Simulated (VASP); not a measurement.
# CrO2 (P4_2/mnm) in VASP: single point with PBE

Aim: the single point of CrO2 with PBE.

Program: VASP 6.6.1. These are calculated values, not measurements. Logs are shortened: lines on timing, memory, paths and dates and some standing lists are left out, and cuts for length are marked.

## (1) The cell of the first run

Symmetry: P4_2/mnm, No. 136, tetragonal system. Conventional cell: a = 4.421 Å, b = 4.421 Å, c = 2.916 Å, α = 90.00°, β = 90.00°, γ = 90.00°. Cr (site symmetry mmm) has 6 O at 1.89 to 1.91 Å within 2.5 Å. O (site symmetry m2m) has 3 Cr at 1.89 to 1.91 Å and 1 O at 2.47 Å within 2.5 Å.

## (2) Single point, PBE, collinear spin

File INCAR:

```
PREC     = Accurate       # precision mode
ENCUT    = 600            # plane-wave cutoff, eV
EDIFF    = 1E-6           # SCF threshold, eV
ISMEAR   = -1             # smearing method
SIGMA    = 0.1            # smearing width, eV
LREAL    = False          # projectors in reciprocal space
LASPH    = True           # aspherical terms in the spheres
NELM     = 200            # most SCF steps
ALGO     = Normal         # electronic algorithm
ISIF     = 2              # what is computed and relaxed
LWAVE    = False          # write WAVECAR
LCHARG   = True           # write CHGCAR
ISPIN    = 2              # spin polarisation
MAGMOM   = 1.9 1.9 -0.08 -0.08 -0.08 -0.08 # initial moments
LORBIT   = 11             # projections on sites
LMAXMIX  = 4              # l up to which the mixer works
GGA      = PE             # functional
LELF     = True           # ELF
LVHAR    = True         
NBANDS   = 37             # bands
GGA_COMPAT= False
```

File KPOINTS:

```
regular mesh
0
Gamma
  2 2 3
```

File POSCAR:

```
CrO2
1.0
    4.4210000000      0.0000000000      0.0000000000
    0.0000000000      4.4210000000      0.0000000000
    0.0000000000      0.0000000000      2.9160000000
Cr O
2 4
Direct
    0.0000000000      0.0000000000      0.0000000000
    0.5000000000      0.5000000000      0.5000000000
    0.3024000000      0.3024000000      0.0000000000
   -0.3024000000     -0.3024000000      0.0000000000
    0.8024000000      0.1976000000      0.5000000000
    0.1976000000      0.8024000000      0.5000000000
```

Potentials or basis: VASP PAW PBE potentials, release 64 (Cr_pv, O).

Run with:

```bash
cat potpaw_PBE.64/Cr_pv/POTCAR potpaw_PBE.64/O/POTCAR > POTCAR
mpirun -np 1 vasp_std > vasp.out
```

OUTCAR:

```text
PREC = Accurate
   ENCUT = 600
   EDIFF = 1E-6
   ISMEAR = -1
   LREAL = False
   LASPH = True
   NELM = 200
   ISIF = 2
   ISPIN = 2
   LORBIT = 11
   GGA = PE

 ion  position               nearest neighbor table
   1  0.000  0.000  0.000-   3 1.89   4 1.89   5 1.91   6 1.91   5 1.91   6 1.91
   2  0.500  0.500  0.500-   5 1.89   6 1.89   3 1.91   4 1.91   3 1.91   4 1.91
   3  0.302  0.302  0.000-   1 1.89   2 1.91   2 1.91
   4  0.698  0.698  0.000-   1 1.89   2 1.91   2 1.91
   5  0.802  0.198  0.500-   2 1.89   1 1.91   1 1.91
   6  0.198  0.802  0.500-   2 1.89   1 1.91   1 1.91

  LATTYP: Found a simple tetragonal cell.
 ALAT       =     4.4210000000
 C/A-ratio  =     0.6595792807

  Lattice vectors:

 A1 = (   4.4210000000,   0.0000000000,   0.0000000000)
 A2 = (   0.0000000000,   4.4210000000,   0.0000000000)
 A3 = (   0.0000000000,   0.0000000000,   2.9160000000)

Analysis of symmetry for initial positions (statically):
=====================================================================
 Subroutine PRICEL returns:
 Original cell was already a primitive cell.

 Routine SETGRP: Setting up the symmetry group for a
 simple tetragonal supercell.

 Subroutine GETGRP returns: Found 16 space group operations
 (whereof  8 operations were pure point group operations)
 out of a pool of 16 trial point group operations.

The static configuration has the point symmetry D_2h.
 The point group associated with its full space group is D_4h.

Analysis of symmetry for dynamics (positions and initial velocities):
=====================================================================
 Subroutine PRICEL returns:
 Original cell was already a primitive cell.

 Routine SETGRP: Setting up the symmetry group for a
 simple tetragonal supercell.

 Subroutine GETGRP returns: Found 16 space group operations
 (whereof  8 operations were pure point group operations)
 out of a pool of 16 trial point group operations.

The dynamic configuration has the point symmetry D_2h.
 The point group associated with its full space group is D_4h.

Analysis of structural, dynamic, and magnetic symmetry:
=====================================================================
 Subroutine PRICEL returns:
 Original cell was already a primitive cell.

 Routine SETGRP: Setting up the symmetry group for a
 simple tetragonal supercell.

 Subroutine GETGRP returns: Found 16 space group operations
 (whereof  8 operations were pure point group operations)
 out of a pool of 16 trial point group operations.

The overall configuration has the point symmetry D_2h.
 The point group associated with its full space group is D_4h.

 Subroutine INISYM returns: Found 16 space group operations
 (whereof  8 operations are pure point group operations),
 and found     1 'primitive' translations

----------------------------------------------------------------------------------------

                                     Primitive cell

  volume of cell :      56.9939

  direct lattice vectors                    reciprocal lattice vectors
     4.421000000  0.000000000  0.000000000     0.226193169  0.000000000  0.000000000
     0.000000000  4.421000000  0.000000000     0.000000000  0.226193169  0.000000000
     0.000000000  0.000000000  2.916000000     0.000000000  0.000000000  0.342935528

  length of vectors
     4.421000000  4.421000000  2.916000000     0.226193169  0.226193169  0.342935528

  position of ions in fractional coordinates (direct lattice)
     0.000000000  0.000000000  0.000000000
     0.500000000  0.500000000  0.500000000
     0.302400000  0.302400000  0.000000000
     0.697600000  0.697600000  0.000000000
     0.802400000  0.197600000  0.500000000
     0.197600000  0.802400000  0.500000000

  ion indices of the primitive-cell ions
   primitive index   ion index
                 1           1
                 2           2
                 3           3
[... 27 lines left out ...]

 Found      6 irreducible k-points:

 Following reciprocal coordinates:
            Coordinates               Weight
  0.000000  0.000000  0.000000      1.000000
  0.500000  0.000000  0.000000      2.000000
  0.500000  0.500000  0.000000      1.000000
  0.000000  0.000000  0.333333      2.000000
  0.500000  0.000000  0.333333      4.000000
  0.500000  0.500000  0.333333      2.000000
   k-points           NKPTS =      6   k-points in BZ     NKDIM =      6   number of bands    NBANDS=     37
   number of dos      NEDOS =    301   number of ions     NIONS =      6
   total plane-waves  NPLWV =  31104
   dimension x,y,z NGX =    36 NGY =   36 NGZ =   24
   dimension x,y,z NGXF=    72 NGYF=   72 NGZF=   48
   ions per type =               2   4
   NGX,Y,Z   is equivalent  to a cutoff of  13.54, 13.54, 13.68 a.u.
   NGXF,Y,Z  is equivalent  to a cutoff of  27.07, 27.07, 27.37 a.u.
 SYSTEM =  unknown system
   PREC   = accura    normal or accurate (medium, high low for compatibility)
   ISTART =      0    job   : 0-new  1-cont  2-samecut
   ICHARG =      2    charge: 1-file 2-atom 10-const
   ISPIN  =      2    spin polarized calculation?
   LNONCOLLINEAR =      F non collinear calculations
   LSORBIT =      F    spin-orbit coupling
   LASPH  =      T    aspherical Exc in radial PAW
   ENCUT  =  600.0 eV  44.10 Ry    6.64 a.u.   8.83  8.83  5.82*2*pi/ulx,y,z
   NELM   =    200;   NELMIN=  2; NELMDL= -5     # of ELM steps
   EDIFF  = 0.1E-05   stopping-criterion for ELM
   LREAL  =      F    real-space projection
   EDIFFG = 0.1E-04   stopping-criterion for IOM
   NSW    =      0    number of steps for IOM
   IBRION =     -1    ionic relax: 0-MD 1-quasi-New 2-CG
   NFREE  =      0    steps in history (QN), initial steepest desc. (CG)
   ISIF   =      2    stress and relaxation
   ISYM   =      2    0-nonsym 1-usesym 2-fastsym
   POTIM  = 0.5000    time-step for ionic-motion
   TEBEG  =    0.0;   TEEND  =   0.0 temperature during run
   PSTRESS=    0.0 pullay stress
   NELECT =      48.0000    total number of electrons
   NUPDOWN=      -1.0000    fix difference up-down
   EMIN   =  10.00;   EMAX   =-10.00  energy-range for DOS
   EFERMI =   0.00;   METHOD = LEGACY
   ISMEAR =    -1;   SIGMA  =   0.10  broadening in eV -4-tet -1-fermi 0-gaus
   EFERMI_NEDOS =   21; number of points for ismear=-14 and -15
   IALGO  =     38    algorithm
   IMIX   =      4    mixing-type and parameters
     AMIX     =   0.40;   BMIX     =  1.00
     AMIX_MAG =   1.60;   BMIX_MAG =  1.00
  volume/ion in A,a.u.               =       9.50        64.10
  Fermi-wavevector in a.u.,A,eV,Ry     =   1.546010  2.921536 32.519937  2.390148
  Thomas-Fermi vector in A             =   2.651307
   LORBIT       =     11    0 simple, 1 ext, 2 COOP (PROOUT), +10 PAW based schemes
   GGA     = PE    functional components
   LHFCALC =     F    Hartree Fock is set to
   AEXX    =    0.0000 exact exchange contribution
   IVDW    =     0    specifies the selected vdW correction
   LEPSILON=     F    determine dielectric tensor
   LRPA    =     F    only Hartree local field effects (RPA)
 spin polarized calculation
  energy-cutoff  :      600.00
  volume of cell :       56.99
 maximum number of plane-waves:      1931
 NGX is ok and might be reduce to    36

 number of electron      48.0000013 magnetization       3.9995432

 Free energy of the ion-electron system (eV)
  ---------------------------------------------------
  ext. energy  EPLUGINS =         0.00000000
  ---------------------------------------------------
  free energy    TOTEN  =       -50.30931398 eV

  energy without entropy =      -50.25756289  energy(sigma->0) =      -50.28343843

 E-fermi :   5.7239     XC(G=0): -11.9109

 val. band max:        5.4861506560   @ k =   0.5000   0.5000   0.3333
 cond. band min:       5.7962498752   @ k =   0.5000   0.5000   0.3333
 fundamental gap:      0.3100992192
 Fermi energy:         5.7239103920

 spin component 1

 k-point     1 :       0.0000    0.0000    0.0000
  band No.  band energies     occupation
      1     -39.2841      1.00000
      2     -39.2841      1.00000
      3     -39.1650      1.00000
      4     -39.1650      1.00000
      5     -39.0758      1.00000
      6     -39.0616      1.00000
[... 223 lines left out ...]
     35      17.2614      0.00000
     36      17.2614      0.00000
 Fermi energy:         5.7239103920

 spin component 2

 k-point     1 :       0.0000    0.0000    0.0000
  band No.  band energies     occupation
      1     -37.2634      1.00000
      2     -37.2634      1.00000
      3     -36.9303      1.00000
      4     -36.9303      1.00000
      5     -36.7017      1.00000
      6     -36.6848      1.00000
[... 223 lines left out ...]
     35      17.3501      0.00000
     36      17.3501      0.00000
 [bands above 36 left out]

------------------------ aborting loop because EDIFF is reached ----------------------------------------

  FORCE on cell =-STRESS in cart. coord.  units (eV):
  Direction    XX          YY          ZZ          XY          YZ          ZX
  --------------------------------------------------------------------------------------
  -------------------------------------------------------------------------------------
  Total        1.1864803      1.1864803      1.1600076      0.0000000      0.0000000      0.0000000
  in kB       33.3535888     33.3535888     32.6094050      0.0000000      0.0000000      0.0000000
  external PRESSURE =      33.1055276 kB  Pullay stress =       0.0000000 kB

 VOLUME and BASIS-vectors are now :
 -----------------------------------------------------------------------------
  energy-cutoff  :      600.00
  volume of cell :       56.99
      direct lattice vectors                 reciprocal lattice vectors
     4.421000000  0.000000000  0.000000000     0.226193169  0.000000000  0.000000000
     0.000000000  4.421000000  0.000000000     0.000000000  0.226193169  0.000000000
     0.000000000  0.000000000  2.916000000     0.000000000  0.000000000  0.342935528

 POSITION                                       TOTAL-FORCE (eV/Angst)
 -----------------------------------------------------------------------------------
      0.00000      0.00000      0.00000         0.000000      0.000000      0.000000
      2.21050      2.21050      1.45800         0.000000      0.000000      0.000000
      1.33691      1.33691      0.00000         0.078871      0.078871      0.000000
      3.08409      3.08409      0.00000        -0.078871     -0.078871     -0.000000
      3.54741      0.87359      1.45800         0.078871     -0.078871     -0.000000
      0.87359      3.54741      1.45800        -0.078871      0.078871      0.000000
 -----------------------------------------------------------------------------------
    total drift:                               -0.000000      0.000000      0.000000

  FREE ENERGIE OF THE ION-ELECTRON SYSTEM (eV)
  ---------------------------------------------------
  free  energy   TOTEN  =       -50.3093139779 eV

  energy  without entropy=      -50.2575628864  energy(sigma->0) =      -50.28343843

 total charge

# of ion       s       p       d       tot
------------------------------------------
    1        0.366   6.467   4.024  10.857
    2        0.366   6.467   4.024  10.857
    3        1.568   3.469   0.000   5.037
    4        1.568   3.469   0.000   5.037
    5        1.568   3.469   0.000   5.037
    6        1.568   3.469   0.000   5.037
--------------------------------------------------
tot          7.002  26.812   8.047  41.862

 magnetization (x)

# of ion       s       p       d       tot
------------------------------------------
    1        0.025   0.032   2.046   2.103
    2        0.025   0.032   2.046   2.103
    3       -0.003  -0.074   0.000  -0.077
    4       -0.003  -0.074   0.000  -0.077
    5       -0.003  -0.074   0.000  -0.077
    6       -0.003  -0.074   0.000  -0.077
--------------------------------------------------
tot          0.039  -0.232   4.093   3.900
```

It took 36 s on 1 thread of Intel Xeon (Emerald Rapids), shared host; peak memory 0.2 GiB.

What came out:

```yaml
Free_energy: -50.3093 eV
Pressure: 3.3 GPa
Largest_force: 0.112 eV/Å
Band_gap_on_the_k_mesh: zero (filled and empty bands overlap)
Net_moment: 4.00 μB per cell
Site_moments: Cr +2.10; O -0.08 μB
Valence_electrons_inside_the_program's_atomic_spheres: Cr 10.86; O 5.04
```

Forces on the atoms (eV/Å):
```
Cr   0.000  0.000  0.000
Cr   0.000  0.000  0.000
O    0.079  0.079  0.000
O   -0.079 -0.079  0.000
O    0.079 -0.079  0.000
O   -0.079  0.079  0.000
```

Levels at points of the mesh, in eV from the Fermi level:
Spin up:
```
           k point  band 23  band 24  band 25  band 26  band 27  band 28  band 29  band 30
(0.00, 0.00, 0.00)    -1.24    -1.22    -1.22    -1.21    -0.63     1.06     1.14     3.72
(0.50, 0.00, 0.00)    -0.87    -0.87    -0.37    -0.37     0.28     0.28     3.28     3.28
(0.50, 0.50, 0.00)    -1.58    -1.58    -1.19    -1.19     0.85     0.85     2.70     2.70
```
Spin down:
```tsv
k point	band 20	band 21	band 22	band 23	band 24	band 25
(0.00, 0.00, 0.00)	-1.40	-1.40	-0.95	0.84	0.88	1.14
(0.50, 0.00, 0.00)	-2.92	-1.76	-1.76	1.54	1.54	1.75
(0.50, 0.50, 0.00)	-2.58	-2.23	-2.23	0.89	0.89	1.16
```

Caveat: the k points lie up to 0.72 Å⁻¹ apart, too coarse for converged energies and pressures of a metal; semilocal functionals often make such compounds metallic where correlation or magnetic order opens a gap, which also shifts bond lengths.

The gap in the log of VASP goes by the Fermi energy; the results here count the filled bands.